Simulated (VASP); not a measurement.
Write the native input for VASP 6.6.1 that does the following.

* Task: single point
* Functional: PBE
* Potentials or basis: VASP PAW PBE potentials, release 64 (Ga_d, Hg, S)
* Cutoff: 500 eV
* k mesh: 4 × 4 × 4
* Occupations: gaussian, width 0.1 eV
* Spin: no spin polarisation
* Dipole correction: no
* Further INCAR settings: ALGO = Normal; EDIFF = 1e-06; NBANDS = 22

The structure of GaHgS lies in POSCAR:

```
GaHgS
1.0
    3.5507157952      0.0000000000      0.0000000000
    0.0000000000      3.5507157952      0.0000000000
    0.0000000000      0.0000000000      5.7695893715
Ga Hg S
1 1 1
Direct
    0.5000000000      0.5000000000      0.0000000000
    0.5000000000      0.5000000000      0.5000000000
    0.0000000000      0.0000000000      0.0000000000
```

The cell was generated, and may not be a known phase.

These files were run (other wordings do the same):

INCAR

```
SYSTEM = GaHgS
ALGO = Normal
EDIFF = 1E-6
ENCUT = 500
GGA = PE
GGA_COMPAT = .False.
ISIF = 2
ISMEAR = 0
LASPH = .True.
LCHARG = .True.
LELF = .True.
LREAL = .False.
LVHAR = .True.
LWAVE = .False.
NBANDS = 22
NELM = 120
PREC = Accurate
SIGMA = 0.1
```

KPOINTS

```
k-points
0
Gamma
  4 4 4
  0 0 0
```

Potentials or basis: VASP PAW PBE potentials, release 64 (Ga_d, Hg, S).

Launch:

```bash
$ cat potpaw_PBE.64/Ga_d/POTCAR potpaw_PBE.64/Hg/POTCAR potpaw_PBE.64/S/POTCAR > POTCAR
$ mpirun -np 1 vasp_std > vasp.out
```

It gave:

| Quantity | Value |
| --- | --- |
| Pressure | 0.2 GPa |
| Band gap on the k mesh | zero (an odd number of electrons rules out a gap without spin polarisation) |

Caveat: the k points lie up to 0.44 Å⁻¹ apart, too coarse for converged energies and pressures of a metal; spin-orbit coupling is left out, which moves the levels of the heavy elements.

It took 25 s on 1 thread of Intel Xeon 8481C, on a shared host, peak memory 0.19 GiB.
